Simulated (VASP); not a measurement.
Write the native input for VASP 6.6.1 that does the following.

```
Task                               : single point
Functional                         : HSE06
Potentials or basis                : VASP PAW PBE potentials, release 64 (B, N)
Cutoff                             : 520 eV
k mesh                             : 1 × 1 × 1, shifted
Occupations                        : fermi-dirac, width 0.01 eV
Spin                               : no spin polarisation
Dipole correction                  : no
Grid for exact exchange (PRECFOCK) : Fast
Further INCAR settings             : LREAL = Auto; ALGO = Normal; EDIFF = 1e-07; NBANDS = 96
Share of exact exchange            : 0.25
Screening parameter                : 0.2079 1/Å
```

The system is BN.

```
B N
1.0
     7.46503    0.00000    0.00000
    -3.73252    6.46491    0.00000
     0.00000    0.00000    6.49548
B N
18 18
Direct
  0.11120 0.22214 0.25000
  0.22214 0.11120 0.75000
  0.11120 0.55547 0.25000
  0.22214 0.44453 0.75000
  0.11120 0.88880 0.25000
  0.22214 0.77786 0.75000
  0.44453 0.22214 0.25000
  0.55547 0.11120 0.75000
  0.44453 0.55547 0.25000
  0.55547 0.44453 0.75000
  0.44453 0.88880 0.25000
  0.55547 0.77786 0.75000
  0.77786 0.22214 0.25000
  0.88880 0.11120 0.75000
  0.77786 0.55547 0.25000
  0.88880 0.44453 0.75000
  0.77786 0.88880 0.25000
  0.88880 0.77786 0.75000
  0.11141 0.22193 0.75000
  0.22193 0.11141 0.25000
  0.11141 0.55526 0.75000
  0.22193 0.44474 0.25000
  0.11141 0.88859 0.75000
  0.22193 0.77807 0.25000
  0.44474 0.22193 0.75000
  0.55526 0.11141 0.25000
  0.44474 0.55526 0.75000
  0.55526 0.44474 0.25000
  0.44474 0.88859 0.75000
  0.55526 0.77807 0.25000
  0.77807 0.22193 0.75000
  0.88859 0.11141 0.25000
  0.77807 0.55526 0.75000
  0.88859 0.44474 0.25000
  0.77807 0.88859 0.75000
  0.88859 0.77807 0.25000
```

The input as run:

POSCAR

```
BN
1.0
    7.4650312800      0.0000000000      0.0000000000
   -3.7325156400      6.4649067300      0.0000000000
    0.0000000000      0.0000000000      6.4954828800
B N
18 18
Direct
    0.1111968464      0.2221364869      0.2500000000
    0.2221364869      0.1111968464      0.7500000000
    0.1111968464      0.5554698202      0.2500000000
    0.2221364869      0.4445301798      0.7500000000
    0.1111968464      0.8888031536      0.2500000000
    0.2221364869      0.7778635131      0.7500000000
    0.4445301798      0.2221364869      0.2500000000
    0.5554698202      0.1111968464      0.7500000000
    0.4445301798      0.5554698202      0.2500000000
    0.5554698202      0.4445301798      0.7500000000
    0.4445301798      0.8888031536      0.2500000000
    0.5554698202      0.7778635131      0.7500000000
    0.7778635131      0.2221364869      0.2500000000
    0.8888031536      0.1111968464      0.7500000000
    0.7778635131      0.5554698202      0.2500000000
    0.8888031536      0.4445301798      0.7500000000
    0.7778635131      0.8888031536      0.2500000000
    0.8888031536      0.7778635131      0.7500000000
    0.1114069253      0.2219264080      0.7500000000
    0.2219264080      0.1114069253      0.2500000000
    0.1114069253      0.5552597413      0.7500000000
    0.2219264080      0.4447402587      0.2500000000
    0.1114069253      0.8885930747      0.7500000000
    0.2219264080      0.7780735920      0.2500000000
    0.4447402587      0.2219264080      0.7500000000
    0.5552597413      0.1114069253      0.2500000000
    0.4447402587      0.5552597413      0.7500000000
    0.5552597413      0.4447402587      0.2500000000
    0.4447402587      0.8885930747      0.7500000000
    0.5552597413      0.7780735920      0.2500000000
    0.7780735920      0.2219264080      0.7500000000
    0.8885930747      0.1114069253      0.2500000000
    0.7780735920      0.5552597413      0.7500000000
    0.8885930747      0.4447402587      0.2500000000
    0.7780735920      0.8885930747      0.7500000000
    0.8885930747      0.7780735920      0.2500000000
```

INCAR.step1

```
SYSTEM = BN
  PREC = Accurate
  ENCUT = 520
  EDIFF = 1E-5
  ISMEAR = -1
  SIGMA = 0.01
  LREAL = Auto
  LASPH = .TRUE.
  NELM = 60
  ALGO = Normal
  ISIF = 2
  LWAVE = .TRUE.
  LCHARG = .FALSE.
  NBANDS = 96
  GGA = PE
```

INCAR.step2

```
SYSTEM = BN
  PREC = Accurate
  ENCUT = 520
  EDIFF = 1E-7
  ISMEAR = -1
  SIGMA = 0.01
  LREAL = Auto
  LASPH = .TRUE.
  NELM = 60
  ALGO = Normal
  ISIF = 2
  LWAVE = .FALSE.
  LCHARG = .FALSE.
  GGA = PE
  LHFCALC = .TRUE.
  HFSCREEN = 0.2079
  PRECFOCK = Fast
  NBANDS = 96
  ISTART = 1
```

KPOINTS

```
Automatic mesh
0
Gamma
  1 1 1
  0.25 0.25 0.25
```

Potentials or basis: VASP PAW PBE potentials, release 64 (B, N).

Launch:

```bash
$ cat potpaw_PBE.64/B/POTCAR potpaw_PBE.64/N/POTCAR > POTCAR
$ cp INCAR.step1 INCAR
$ mpirun -np 1 vasp_std > vasp.out
$ cp INCAR.step2 INCAR
$ mpirun -np 1 vasp_std > vasp.out
```

It gave:

```
Pressure               : 3.7 GPa
Largest force          : 0.222 eV/Å
Band gap on the k mesh : 6.19 eV
```

Caveat: the cell stands under pressure; the PAW data sets were made with another functional, which shifts forces and pressure a little; a shifted mesh leaves out Γ, where band edges can lie; this functional lacks dispersion, which binds layers or chains, so the pressure and a relaxed spacing across them are unreliable.

Run time: 37 min on 1 thread of Intel(R) Xeon(R) Platinum 8488C (Sapphire Rapids), with other jobs on the host, peak memory 0.57 GiB.
